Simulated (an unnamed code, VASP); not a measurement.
## Ti3Ge2: VASP beside the unnamed code

File INCAR:

```
PREC = Accurate
ENCUT = 520
EDIFF = 1E-6
ISMEAR = 0
SIGMA = 0.1
LREAL = F
LASPH = T
NELM = 80
ALGO = Normal
ISIF = 2
LWAVE = F
LCHARG = T
GGA = PE
LELF = T
LVHAR = T
NBANDS = 40
```

The input KPOINTS:

```
Automatic mesh
0
Gamma
  6 6 4
```

File POSCAR:

```
Ti3Ge2
1.0
    4.2540709900      0.0000000000      0.0000000000
   -2.1270354900      3.6841335500      0.0000000000
    0.0000000000      0.0000000000      5.1905879000
Ti Ge
3 2
Direct
    0.0000000000      0.0000000000      0.0000000000
    0.3333333300      0.6666666700      0.3499253400
    0.6666666700      0.3333333300      0.6500746600
    0.3333333300      0.6666666700      0.8395121100
    0.6666666700      0.3333333300      0.1604878900
```

Input for the unnamed code:

```yaml
crystal:
  lattice:
    - [4.25407099, 0.0, 0.0]
    - [-2.12703549, 3.68413355, 0.0]
    - [0.0, 0.0, 5.1905879]
  atoms:
    - { symbol: Ti, position: [0.0, 0.0, 0.0] }
    - { symbol: Ti, position: [0.33333333, 0.66666667, 0.34992534] }
    - { symbol: Ti, position: [0.66666667, 0.33333333, 0.65007466] }
    - { symbol: Ge, position: [0.33333333, 0.66666667, 0.83951211] }
    - { symbol: Ge, position: [0.66666667, 0.33333333, 0.16048789] }
basis:
  ecutwfc: 420
kpoints:
  mp_grid: { grid: [6, 6, 4] }
hamiltonian:
  xc: pbe
scf:
  occupations: { method: gaussian, width: 0.1 }
  lower_state_search: "off"
output:
  forces: true
  stress: true
  eigenvalues: true
```

Change from the starting cell: species swapped into the Al3Cu2 type (P-3m1, No. 164).

Alike in both runs: task single point; functional PBE; k mesh 6 × 6 × 4; occupations gaussian, width 0.1 eV; no spin polarisation.

|  | VASP | unnamed code |
| --- | --- | --- |
| version | VASP 6.6.1 | unnamed code |
| potentials or method | VASP PAW PBE potentials, release 64 (Ti_sv, Ge_d) | scalar-relativistic, plane waves, PAW |
| plane-wave cutoff (eV) | 520 | 420 |
| valence electrons in the cell | 64 | 64 |

|  | VASP | unnamed code | unnamed code less VASP |
| --- | --- | --- | --- |
| gap on the k mesh at the Fermi level (eV) | none | none | - |
| pressure (GPa) | 10.1 | 10.0 | -0.05 |
| traceless stress, the component that is largest in VASP (GPa) | 0.93 | 0.91 | -0.017 |
| rms of the force components (eV/Å) | 0.499 | 0.498 | -0.0007 |

Atom by atom the forces differ by 0.003 eV/Å (rms over components). A gap of «none» marks a metal or a gap that the smearing closes. The functional is the same, so the differences come from potentials, cutoffs and numerics.

Run times:

|  | VASP | unnamed code |
| --- | --- | --- |
| wall time | not given | 11 s |
| run on | 1 core | 1 thread |
| processor | AMD EPYC 9R45 (Zen 5) | AMD EPYC (Zen 3) |
| launch command | `mpirun -np 1 vasp_std > vasp.out` | `dft run input.yaml --threads 1 --pin off --max-ram 2560MiB --backend cpu --events-out ev --progress --plain --runs-dir out` |

Each run was timed once on a host shared with other jobs, which can slow it. A run may also have computed things that aren't shown. The unnamed code was a development build.
